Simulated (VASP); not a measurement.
Input of a VASP 6.6.1 run:

File INCAR:

```
SYSTEM = I
  ALGO = Normal
  EDIFF = 1E-6
  ENCUT = 400
  GGA = PS
  GGA_COMPAT = .False.
  ISIF = 2
  ISMEAR = -1
  LASPH = .True.
  LCHARG = .False.
  LREAL = .False.
  LWAVE = .False.
  NBANDS = 38
  NELM = 120
  PREC = Accurate
  SIGMA = 0.1
```

Contents of KPOINTS:

```
k-points
0
Gamma
  1 1 1
  0 0 0
```

POSCAR

```
I
1.0
   -4.1787508800      4.1787508800      4.1787508800
    4.1787508800     -4.1787508800      4.1787508800
    4.1787508800      4.1787508800     -4.1787508800
I
8
Direct
    0.0005670355      0.0002116661      0.0005025425
   -0.0001891714     -0.0000459467      0.5003158982
   -0.0004319473      0.4992960959      0.0000533652
   -0.0001324559      0.4998640886      0.5002193383
    0.5004491916      0.0010553393      0.0001140293
    0.4998275944      0.0004080167      0.4993240947
    0.4993824853      0.4998499695     -0.0005579419
    0.4996065954      0.5002442261      0.4993735113
```

Potentials or basis: VASP PAW PBE potentials, release 64 (I).

Launch:

```console
$ cat potpaw_PBE.64/I/POTCAR > POTCAR
$ mpirun -np 1 vasp_gam > vasp.out
```

Problem. Predict the pressure.

Solution. 8.0 GPa.

Problem. Estimate the largest force.

Solution. 0.021 eV/Å.

Forces on the atoms (eV/Å):
```
I   -0.007  0.018 -0.007
I    0.000  0.005 -0.013
I    0.000  0.009 -0.019
I    0.006  0.014 -0.008
I   -0.003 -0.005  0.019
I   -0.002 -0.018  0.008
I    0.001 -0.015  0.007
I    0.005 -0.009  0.012
```

Caveat: the k points lie up to 1.06 Å⁻¹ apart, too coarse for converged energies, forces and pressures; the PAW data sets were made with another functional, which shifts forces and pressure a little.

Cost: the PBEsol single point behind this (8 atoms in its input) took 27 s (wall time) on one MPI rank of AMD EPYC 7571. The host was shared with other jobs, which can slow a run.
